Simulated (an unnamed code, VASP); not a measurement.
Two plane-wave programs on SnP5

```
Sn P
1.0
     4.84237    0.00000    0.00000
    -2.42119    4.19362    0.00000
     0.00000    0.00000    8.04127
Sn P
1 5
Direct
  0.00000 0.00000 0.50000
  0.50000 0.00000 0.00000
  0.00000 0.50000 0.00000
  0.50000 0.50000 0.00000
  0.00000 0.00000 0.14391
  0.00000 0.00000 0.85609
```

Alike in both runs: functional PBE; k mesh 6 × 6 × 2; occupations gaussian, width 0.1 eV; no spin polarisation.

The unnamed code relaxed the structure, and its values are those at the end. VASP's run is a single point on that final structure, the one shown.

|  | VASP | unnamed code |
| --- | --- | --- |
| version | VASP 6.6.1 | unnamed code |
| potentials or method | VASP PAW PBE potentials, release 64 (Sn_d, P) | scalar-relativistic, plane waves, PAW |
| plane-wave cutoff (eV) | 500 | 420 |
| valence electrons in the cell | 39 | 39 |

|  | VASP | unnamed code | unnamed code less VASP |
| --- | --- | --- | --- |
| gap on the k mesh at the Fermi level (eV) | none | none | - |
| pressure (GPa) | 0.1 | 0.2 | +0.12 |
| rms of the force components (eV/Å) | 0.019 | 0.004 | -0.0147 |

A gap of «none» marks a metal or a gap that the smearing closes.

The k mesh is coarse, so the values compare programs but aren't converged.

Cost of the runs:

|  | unnamed code | VASP |
| --- | --- | --- |
| wall time | 59 s | not given |
| run on | 1 thread | 1 core |
| processor | Intel Xeon at 2.5 GHz (Skylake/Cascade Lake) | Intel Xeon Platinum 8259CL (Skylake/Cascade Lake) |
| launch command | `dft run input.yaml --threads 1 --pin off --max-ram 2560MiB --backend cpu --events-out ev --progress --plain --runs-dir out` | `mpirun -np 1 vasp_std > vasp.out` |

Each time is that of a single run on a host shared with other jobs, which can slow it. The unnamed code's time covers its whole relaxation, of 9 steps. The unnamed code was a development build.
